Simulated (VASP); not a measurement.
# Be (P1) in VASP: relaxation of cell and atoms with PBEsol

Aim: the relaxation of cell and atoms of Be with PBEsol.

Everything below comes from runs of VASP 6.6.1. Logs are shortened: lines on timing, memory, paths and dates and some standing lists are left out, and cuts for length are marked.

## (1) The cell of the first run

The typed cell holds 8 atoms: a = 4.235 Å, b = 4.199 Å, c = 4.454 Å, α = 97.88°, β = 97.84°, γ = 115.24°.

## (2) Relaxation of cell and atoms, PBEsol

The input, INCAR:

```
SYSTEM = Be
PREC = Accurate
ENCUT = 600
EDIFF = 1E-6
ISMEAR = 0
SIGMA = 0.1
LREAL = .False.
LASPH = .True.
NELM = 100
ALGO = Fast
ISIF = 3
LWAVE = .False.
LCHARG = .False.
GGA = PS
IBRION = 2
NSW = 100
EDIFFG = -0.015
```

The input, KPOINTS:

```
regular mesh
0
Gamma
  6 6 6
  0 0 0
```

The input, POSCAR:

```
Be
1.0
    2.2750656803      3.5719401154     -0.0016324124
    2.2413569908     -3.5508010152      0.0060890286
   -1.1333051153     -0.0007219911     -4.3069399343
Be
8
Direct
    0.0744833308      0.5758457978      0.2582805482
    0.5524278209      0.5686511942      0.2493035675
    0.0399771293      0.0789994133      0.2845942176
    0.5781199525      0.0933007960      0.2687031463
    0.4162241241      0.8937890643      0.7336147499
    0.9381656700      0.9649512506      0.7570489411
    0.4817863802      0.4286615314      0.7133335171
    0.9188155921      0.3958009524      0.7351213122
```

Potentials or basis: VASP PAW PBE potentials, release 64 (Be).

Command:

```console
$ cat potpaw_PBE.64/Be/POTCAR > POTCAR
$ mpirun -np 1 vasp_std > vasp.out
```

OUTCAR:

```text
SYSTEM = Be
   PREC = Accurate
   ENCUT = 600
   EDIFF = 1E-6
   ISMEAR = 0
   LREAL = .False.
   LASPH = .True.
   NELM = 100
   ISIF = 3
   GGA = PS
   IBRION = 2
   NSW = 100
   EDIFFG = -0.015

 ion  position               nearest neighbor table
   1  0.074  0.576  0.258-   2 2.04   3 2.05   3 2.17   2 2.19   4 2.22   5 2.26   8 2.26   4 2.29

   2  0.552  0.569  0.249-   1 2.04   4 2.06   4 2.15   1 2.19   3 2.22   7 2.25   3 2.31   7 2.32

   3  0.040  0.079  0.285-   4 1.97   1 2.05   1 2.17   2 2.22   4 2.27   6 2.27   6 2.28   7 2.28
                             2 2.31
   4  0.578  0.093  0.269-   3 1.97   2 2.06   2 2.15   8 2.21   1 2.22   3 2.27   1 2.29   5 2.32
[... 5 lines left out ...]
   7  0.482  0.429  0.713-   8 1.90   5 2.08   5 2.16   6 2.22   2 2.25   3 2.28   2 2.32   8 2.34
                             6 2.35
   8  0.919  0.396  0.735-   6 1.86   7 1.90   4 2.21   5 2.25   1 2.26   5 2.27   6 2.34   7 2.34

  LATTYP: Found a triclinic cell.
 ALAT       =     4.2349359738
 B/A-ratio  =     1.8808471161
 C/A-ratio  =     0.9915229780
 COS(alpha) =     0.0029882102
 COS(beta)  =     0.4264844756
 COS(gamma) =     0.7622182925

  Lattice vectors:

 A1 = (   2.2750656803,   3.5719401154,  -0.0016324124)
 A2 = (   5.6581832361,   3.5923572245,  -4.3041157305)
 A3 = (  -2.2413569908,   3.5508010152,  -0.0060890286)

Analysis of symmetry for initial positions (statically):
=====================================================================
 Subroutine PRICEL returns:
 Original cell was already a primitive cell.

 Routine SETGRP: Setting up the symmetry group for a
 triclinic supercell.

 Subroutine GETGRP returns: Found  1 space group operations
 (whereof  1 operations were pure point group operations)
 out of a pool of  2 trial point group operations.

The static configuration has the point symmetry C_1 .

Analysis of symmetry for dynamics (positions and initial velocities):
=====================================================================
 Subroutine PRICEL returns:
 Original cell was already a primitive cell.

 Routine SETGRP: Setting up the symmetry group for a
 triclinic supercell.

 Subroutine GETGRP returns: Found  1 space group operations
 (whereof  1 operations were pure point group operations)
 out of a pool of  2 trial point group operations.

The dynamic configuration has the point symmetry C_1 .

 Subroutine INISYM returns: Found  1 space group operations
 (whereof  1 operations are pure point group operations),
 and found     1 'primitive' translations

----------------------------------------------------------------------------------------

                                     Primitive cell

  volume of cell :      69.2560

  direct lattice vectors                    reciprocal lattice vectors
     2.275065680  3.571940115 -0.001632412     0.220819600  0.139287334 -0.058128637
     2.241356991 -3.550801015  0.006089029     0.222134166 -0.141509986 -0.058427473
    -1.133305115 -0.000721991 -4.306939934     0.000230352 -0.000252855 -0.232243981

  length of vectors
     4.234935974  4.199036328  4.453550561     0.267471860  0.269782196  0.232244233

  position of ions in fractional coordinates (direct lattice)
     0.074483331  0.575845798  0.258280548
     0.552427821  0.568651194  0.249303568
     0.039977129  0.078999413  0.284594218
     0.578119953  0.093300796  0.268703146
     0.416224124  0.893789064  0.733614750
     0.938165670  0.964951251  0.757048941
     0.481786380  0.428661531  0.713333517
     0.918815592  0.395800952  0.735121312

  ion indices of the primitive-cell ions
   primitive index   ion index
                 1           1
                 2           2
                 3           3
                 4           4
                 5           5
                 6           6
                 7           7
                 8           8

----------------------------------------------------------------------------------------

 KPOINTS: regular mesh

Automatic generation of k-mesh.
 Grid dimensions read from file:
[... 22 lines left out ...]
  0.000000  0.000000  0.000000      1.000000
  0.166667 -0.000000  0.000000      2.000000
  0.333333 -0.000000  0.000000      2.000000
  0.500000  0.000000  0.000000      1.000000
  0.000000  0.166667  0.000000      2.000000
  0.166667  0.166667  0.000000      2.000000
[... 16 lines left out ...]
  0.333333 -0.000000  0.166667      2.000000
  0.500000  0.000000  0.166667      2.000000
 [... further k-points ...]
   k-points           NKPTS =    112   k-points in BZ     NKDIM =    112   number of bands    NBANDS=     13
   number of dos      NEDOS =    301   number of ions     NIONS =      8
   total plane-waves  NPLWV =  46656
   dimension x,y,z NGX =    36 NGY =   36 NGZ =   36
   dimension x,y,z NGXF=    72 NGYF=   72 NGZF=   72
   ions per type =               8
   NGX,Y,Z   is equivalent  to a cutoff of  14.13, 14.25, 13.44 a.u.
   NGXF,Y,Z  is equivalent  to a cutoff of  28.26, 28.51, 26.88 a.u.
 SYSTEM =  Be
   PREC   = accura    normal or accurate (medium, high low for compatibility)
   ISTART =      0    job   : 0-new  1-cont  2-samecut
   ICHARG =      2    charge: 1-file 2-atom 10-const
   ISPIN  =      1    spin polarized calculation?
   LNONCOLLINEAR =      F non collinear calculations
   LSORBIT =      F    spin-orbit coupling
   LASPH  =      T    aspherical Exc in radial PAW
   ENCUT  =  600.0 eV  44.10 Ry    6.64 a.u.   8.46  8.39  8.89*2*pi/ulx,y,z
   NELM   =    100;   NELMIN=  2; NELMDL= -5     # of ELM steps
   EDIFF  = 0.1E-05   stopping-criterion for ELM
   LREAL  =      F    real-space projection
   EDIFFG = -.1E-01   stopping-criterion for IOM
   NSW    =    100    number of steps for IOM
   IBRION =      2    ionic relax: 0-MD 1-quasi-New 2-CG
   NFREE  =      1    steps in history (QN), initial steepest desc. (CG)
   ISIF   =      3    stress and relaxation
   ISYM   =      2    0-nonsym 1-usesym 2-fastsym
   POTIM  = 0.5000    time-step for ionic-motion
   TEBEG  =    0.0;   TEEND  =   0.0 temperature during run
   PSTRESS=    0.0 pullay stress
   NELECT =      16.0000    total number of electrons
   NUPDOWN=      -1.0000    fix difference up-down
   EMIN   =  10.00;   EMAX   =-10.00  energy-range for DOS
   EFERMI =   0.00;   METHOD = LEGACY
   ISMEAR =     0;   SIGMA  =   0.10  broadening in eV -4-tet -1-fermi 0-gaus
   EFERMI_NEDOS =   21; number of points for ismear=-14 and -15
   IALGO  =     68    algorithm
   IMIX   =      4    mixing-type and parameters
     AMIX     =   0.40;   BMIX     =  1.00
     AMIX_MAG =   1.60;   BMIX_MAG =  1.00
  volume/ion in A,a.u.               =       8.66        58.42
  Fermi-wavevector in a.u.,A,eV,Ry     =   1.004529  1.898284 13.729334  1.009078
  Thomas-Fermi vector in A             =   2.137150
   LORBIT       =      0    0 simple, 1 ext, 2 COOP (PROOUT), +10 PAW based schemes
   GGA     = PS    functional components
   LHFCALC =     F    Hartree Fock is set to
   AEXX    =    0.0000 exact exchange contribution
   IVDW    =     0    specifies the selected vdW correction
   LEPSILON=     F    determine dielectric tensor
   LRPA    =     F    only Hartree local field effects (RPA)
 conjugate gradient relaxation of ions
 non-spin polarized calculation
 RMM-DIIS sequential band-by-band and
 Gauss-broadening in eV      SIGMA  =   0.10
  energy-cutoff  :      600.00
  volume of cell :       69.26
 maximum number of plane-waves:      2332
 NGX is ok and might be reduce to    36

--------------------------------------- Ionic step        1  -------------------------------------------

 number of electron      16.0000000 magnetization

 Free energy of the ion-electron system (eV)
  ---------------------------------------------------
  ext. energy  EPLUGINS =         0.00000000
  ---------------------------------------------------
  free energy    TOTEN  =       -28.35808617 eV

  energy without entropy =      -28.35119116  energy(sigma->0) =      -28.35463866

------------------------ aborting loop because EDIFF is reached ----------------------------------------

  FORCE on cell =-STRESS in cart. coord.  units (eV):
  Direction    XX          YY          ZZ          XY          YZ          ZX
  --------------------------------------------------------------------------------------
  -------------------------------------------------------------------------------------
  Total       -1.6128221      7.3162284     -1.0773826     -0.7409720      0.4602686     -0.9291262
  in kB      -37.3112152    169.2544833    -24.9242948    -17.1417337     10.6479083    -21.4945130
  external PRESSURE =      35.6729911 kB  Pullay stress =       0.0000000 kB
[... 107 lines left out ...]
  FREE ENERGIE OF THE ION-ELECTRON SYSTEM (eV)
  ---------------------------------------------------
  free  energy   TOTEN  =       -29.1611860243 eV

  energy  without entropy=      -29.1533142544  energy(sigma->0) =      -29.15725014

[... ionic steps 4 to 30 ...]

--------------------------------------- Ionic step       31  -------------------------------------------

 number of electron      16.0000000 magnetization

------------------------ aborting loop because EDIFF is reached ----------------------------------------
[... 79 lines left out ...]
--------------------------------------- Ionic step       33  -------------------------------------------

 number of electron      16.0000000 magnetization

 Free energy of the ion-electron system (eV)
  ---------------------------------------------------
  ext. energy  EPLUGINS =         0.00000000
  ---------------------------------------------------
  free energy    TOTEN  =       -32.02907640 eV

  energy without entropy =      -32.02627423  energy(sigma->0) =      -32.02767531

 E-fermi :   7.3373     XC(G=0): -10.6301

 val. band max:        6.7874331816   @ k =   0.3333  -0.1667   0.3333
 cond. band min:       7.3532342432   @ k =   0.5000  -0.0000   0.3333
 fundamental gap:      0.5658010616
 Fermi energy:         7.3372995993

 k-point     1 :       0.0000    0.0000    0.0000
  band No.  band energies     occupation
      1      -4.3103      2.00000
      2       2.0401      2.00000
      3       2.5576      2.00000
      4       3.4014      2.00000
      5       3.4014      2.00000
      6       3.4019      2.00000
      7       3.4023      2.00000
      8       3.9791      2.00000
      9       8.1665      0.00000
     10       8.6688      0.00000
     11       8.6699      0.00000
     12       8.6709      0.00000
     13       8.6714      0.00000
[... 354 lines left out ...]
  band No.  band energies     occupation
      1      -2.4510      2.00000
      2      -1.0039      2.00000
      3       0.4436      2.00000
      4       1.1851      2.00000
      5       2.5416      2.00000
      6       3.8579      2.00000
      7       4.4050      2.00000
      8       7.3535      0.81841
      9       8.9676      0.00000
     10       9.0367      0.00000
     11       9.9882      0.00000
     12      10.1698      0.00000
     13      11.1408      0.00000

 [... further k-points ...]
[... 5 lines left out ...]
  --------------------------------------------------------------------------------------
  -------------------------------------------------------------------------------------
  Total       -0.0018680      0.0010308     -0.0034038     -0.0021005     -0.0011783      0.0016937
  in kB       -0.0476368      0.0262856     -0.0867990     -0.0535654     -0.0300487      0.0431897
  external PRESSURE =      -0.0360501 kB  Pullay stress =       0.0000000 kB
[... 23 lines left out ...]
  FREE ENERGIE OF THE ION-ELECTRON SYSTEM (eV)
  ---------------------------------------------------
  free  energy   TOTEN  =       -32.0290763961 eV

  energy  without entropy=      -32.0262742268  energy(sigma->0) =      -32.02767531

 reached required accuracy - stopping structural energy minimisation
```

It took 12 min on 1 thread of Intel Xeon 6975P-C (Granite Rapids), shared host; peak memory 0.27 GiB.

Results:

- Free energy: -32.0291 eV
- Relaxed volume: 7.85 Å³/atom
- Relaxed cell: a = 4.519 Å, b = 4.509 Å, c = 4.219 Å, α = 74.44°, β = 122.37°, γ = 120.07°
- Space group after relaxing (to 0.1 Å): P6_3/mmc (No. 194)
- Energy gained by relaxing: 458.9 meV/atom
- Ionic steps: 33
- Pressure after relaxing: 0.0 GPa
- Largest force after relaxing: 0.005 eV/Å
- Band gap on the k mesh: zero (bands 8 and 9 overlap by 1.89 eV)

Forces on the atoms (eV/Å):
```
Be   0.001  0.001 -0.001
Be   0.001  0.001  0.000
Be   0.000 -0.005  0.001
Be  -0.003 -0.002  0.002
Be   0.000  0.003 -0.002
Be  -0.001 -0.003 -0.002
Be   0.002  0.005  0.000
Be   0.000  0.000  0.003
```

Step by step:
```csv
step,energy change (eV),largest force (eV/Å),pressure (GPa),volume (Å³)
1,0.0000,2.6501,3.57,69.26
2,-0.7923,0.7637,-1.98,71.14
3,-0.8031,0.7757,-2.40,71.39
4,-0.9219,0.4022,-0.14,70.19
5,-0.9389,0.3835,1.20,69.57
6,-0.9773,0.2457,0.13,70.10
7,-1.0381,0.7195,-2.44,71.63
8,-1.0553,0.7435,-2.57,71.66
9,-1.1072,0.8033,-2.94,71.73
10,-1.1959,0.9000,-3.64,71.81
11,-1.2824,1.3538,-4.52,71.77
12,-1.3275,1.3686,-4.47,71.46
13,-1.3750,1.3849,-4.04,70.46
14,-1.4672,1.2453,-3.65,69.89
15,-1.6856,0.8977,-2.20,68.18
16,-1.8402,0.9102,2.38,64.79
17,-1.9676,0.7973,1.56,64.67
18,-2.2139,1.1137,0.58,64.23
19,-2.4253,1.0231,-0.54,64.36
20,-2.6722,0.9291,-1.52,64.54
21,-2.9282,0.6269,-0.50,63.77
22,-3.0209,0.8788,0.89,63.08
23,-3.2604,0.7545,0.52,62.96
24,-3.3149,0.8992,0.70,62.82
25,-3.4958,0.7107,-0.34,63.15
26,-3.5561,0.5401,-1.00,63.44
27,-3.6604,0.1942,-0.21,62.94
28,-3.6654,0.1438,0.07,62.81
29,-3.6700,0.0573,-0.03,62.84
30,-3.6700,0.0549,-0.04,62.85
31,-3.6709,0.0227,0.00,62.83
32,-3.6709,0.0194,0.02,62.82
33,-3.6710,0.0054,0.00,62.83
```

Final structure:
```
Be
1.0
     2.27966    3.79079    0.92297
     2.22918   -3.81452   -0.89957
    -1.11736   -1.06502   -3.92668
Be
8
Direct
  0.04140 0.58298 0.24995
  0.54143 0.58300 0.25000
  0.04160 0.08292 0.25003
  0.54168 0.08307 0.25008
  0.45849 0.91704 0.74993
  0.95859 0.91696 0.74997
  0.45835 0.41703 0.74997
  0.95848 0.41699 0.75008
```

Caveat: the PAW data sets were made with another functional, which shifts forces and pressure a little.

The gap in the log of VASP goes by the Fermi energy; the results here count the filled bands.